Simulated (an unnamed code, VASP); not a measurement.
**Zn4SnN: VASP beside the unnamed code**

```
CELL_PARAMETERS angstrom
3.86484 0.00000 0.00000
0.00000 3.86484 0.00000
0.00000 0.00000 5.83840
ATOMIC_POSITIONS crystal
Zn 0.50000 0.00000 0.71639
Zn 0.00000 0.50000 0.28361
Zn 0.50000 0.00000 0.28361
Zn 0.00000 0.50000 0.71639
Sn 0.00000 0.00000 0.00000
N 0.50000 0.50000 0.50000
```

Change from the starting cell: species swapped into the KLaF4 type (P4/mmm, No. 123).

Alike in both runs: task relaxation of cell and atoms; functional PBE; k mesh 4 × 4 × 4; occupations gaussian, width 0.1 eV; no spin polarisation.

```csv
,VASP,unnamed code
version,VASP 6.6.1,unnamed code
potentials or method,"VASP PAW PBE potentials, release 64 (Zn, Sn_d, N), cutoff 600 eV","scalar-relativistic, plane waves, PAW"
valence electrons in the cell,67,67
```

```csv
,VASP,unnamed code,unnamed code less VASP
"gap on the k mesh at the Fermi level, each at its own relaxed structure (eV)",none,none,-
relaxed volume (Å³/atom),17.14,17.08,-0.056
relaxed cell length with the largest relative difference (Å),6.981,6.962,-0.0193
```

A gap of «none» marks a metal or a gap that the smearing closes.

The k mesh is coarse, so the values compare programs but aren't converged. Noted on VASP's run: the volume moved by over 15 %.

Cost of the runs:

|  | VASP | unnamed code |
| --- | --- | --- |
| wall time | not given | 61 s |
| run on | 1 core | 1 thread |
| processor | Intel Xeon 6975P-C (Granite Rapids) | Intel Xeon at 2.7 GHz |
| launch command | `mpirun -np 1 vasp_std > vasp.out` | `dft run input.yaml --threads 1 --pin off --max-ram 2560MiB --backend cpu --events-out ev --progress --plain --runs-dir out` |

Each time is that of a single run on a host shared with other jobs, which can slow it. The unnamed code's time covers its whole relaxation, of 11 steps. The unnamed code was a development build. These times show the scale of the cost.
